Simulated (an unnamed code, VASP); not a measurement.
**HfN: VASP beside the unnamed code**

INCAR

```
PREC = Accurate
ENCUT = 520
EDIFF = 1E-6
ISMEAR = 0
SIGMA = 0.15
LREAL = False
LASPH = True
NELM = 60
ALGO = Normal
ISIF = 2
LWAVE = False
LCHARG = True
GGA = PE
LELF = True
LVHAR = True
NBANDS = 14
```

Contents of KPOINTS:

```
regular mesh
0
Gamma
  18 18 18
```

The input POSCAR:

```
HfN
1.0
    0.0000000000      2.3493600000      2.2590000000
    2.3493600000      0.0000000000      2.2590000000
    2.3493600000      2.3493600000      0.0000000000
Hf N
1 1
Direct
    0.0000000000      0.0000000000      0.0000000000
    0.5000000000      0.5000000000      0.5000000000
```

Input for the unnamed code:

```yaml
crystal:
  lattice:
    - [0.0, 2.34936, 2.259]
    - [2.34936, 0.0, 2.259]
    - [2.34936, 2.34936, 0.0]
  atoms:
    - { symbol: Hf, position: [0.0, 0.0, 0.0] }
    - { symbol: "N", position: [0.5, 0.5, 0.5] }
basis:
  ecutwfc: 420
kpoints:
  mp_grid: { grid: [18, 18, 18] }
hamiltonian:
  xc: pbe
scf:
  occupations: { method: gaussian, width: 0.15 }
output:
  forces: true
  stress: true
  eigenvalues: true
```

Change from the starting cell: strain +0.040 along x and y, +0.000 along z, atoms carried along.

Alike in both runs: task single point; functional PBE; k mesh 18 × 18 × 18; occupations gaussian, width 0.15 eV; no spin polarisation.

```csv
,VASP,unnamed code
version,VASP 6.6.1,unnamed code
potentials or method,"VASP PAW PBE potentials, release 64 (Hf_pv, N)","scalar-relativistic, plane waves, PAW"
plane-wave cutoff (eV),520,420
valence electrons in the cell,15,31
```

```csv
,VASP,unnamed code,unnamed code less VASP
gap on the k mesh at the Fermi level (eV),none,none,-
pressure (GPa),-14.9,-12.8,+2.12
"traceless stress, the component that is largest in VASP (GPa)",9.21,9.39,+0.183
```

A gap of «none» marks a metal or a gap that the smearing closes. The functional is the same, so the differences come from potentials, cutoffs and numerics. VASP's potentials hold 15 valence electrons a cell and the unnamed code's 31, so a difference there can come from the potentials and not from the codes.

Neither program's run includes spin-orbit coupling.

How long it took:

- unnamed code: 16 s of wall time on 1 thread of an Arm Neoverse V1, started by `dft run input.yaml --threads 1 --pin off --max-ram 2560MiB --backend cpu --events-out ev --progress --plain --runs-dir out`.

Each time is that of a single run on a shared host, so it is rough. A time includes anything else that the run computed. The unnamed code was a development build. These times show the scale of the cost.
